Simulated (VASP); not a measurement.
Input of a VASP 6.6.1 run:

Contents of INCAR:

```
PREC = Accurate
ENCUT = 600
EDIFF = 1E-6
ISMEAR = 0
SIGMA = 0.1
LREAL = False
LASPH = True
NELM = 200
ALGO = Normal
ISIF = 2
LWAVE = False
LCHARG = False
GGA = PE
NBANDS = 25
GGA_COMPAT = False
LMAXMIX = 6
```

File KPOINTS:

```
Automatic mesh
0
Gamma
  4 4 4
```

File POSCAR:

```
Tm3F
1.0
    4.3295108400      0.0000000000      0.0000000000
    0.0000000000      4.3295108400      0.0000000000
    0.0000000000      0.0000000000      4.2025027000
Tm F
3 1
Direct
    0.5000000000      0.5000000000      0.0000000000
    0.5000000000      0.0000000000      0.5000000000
    0.0000000000      0.5000000000      0.5000000000
    0.0000000000      0.0000000000      0.0000000000
```

Potentials or basis: VASP PAW PBE potentials, release 64 (Tm_3, F), 4f in core.

The run is started by

```sh
$ cat potpaw_PBE.64/Tm_3/POTCAR potpaw_PBE.64/F/POTCAR > POTCAR
$ mpirun -np 1 vasp_std > vasp.out
```

**Question.** Estimate the pressure.

**Answer.** 17.4 GPa.

**Question.** What does it give for the band gap on the k mesh?

**Answer.** Zero (bands 17 and 18 overlap by 1.90 eV).

Stress tensor (GPa, compression positive):
```
17.68  0.00  0.00
 0.00 17.68  0.00
 0.00  0.00 16.69
```

Caveat: the k points lie up to 0.37 Å⁻¹ apart, too coarse for converged energies and pressures of a metal; spin-orbit coupling is left out, which moves the levels of the heavy elements; the 4f electrons are frozen in the core, so they carry no moment and show no levels; the run has no spin polarisation. Spin polarisation is off, so any magnetic state and its effect on volume and gap are missing.

The PBE single point behind this (4 atoms in its input) took 21 s of wall time on one MPI rank of Intel Xeon 6975P-C (Granite Rapids). The host was shared with other jobs, which can slow a run.
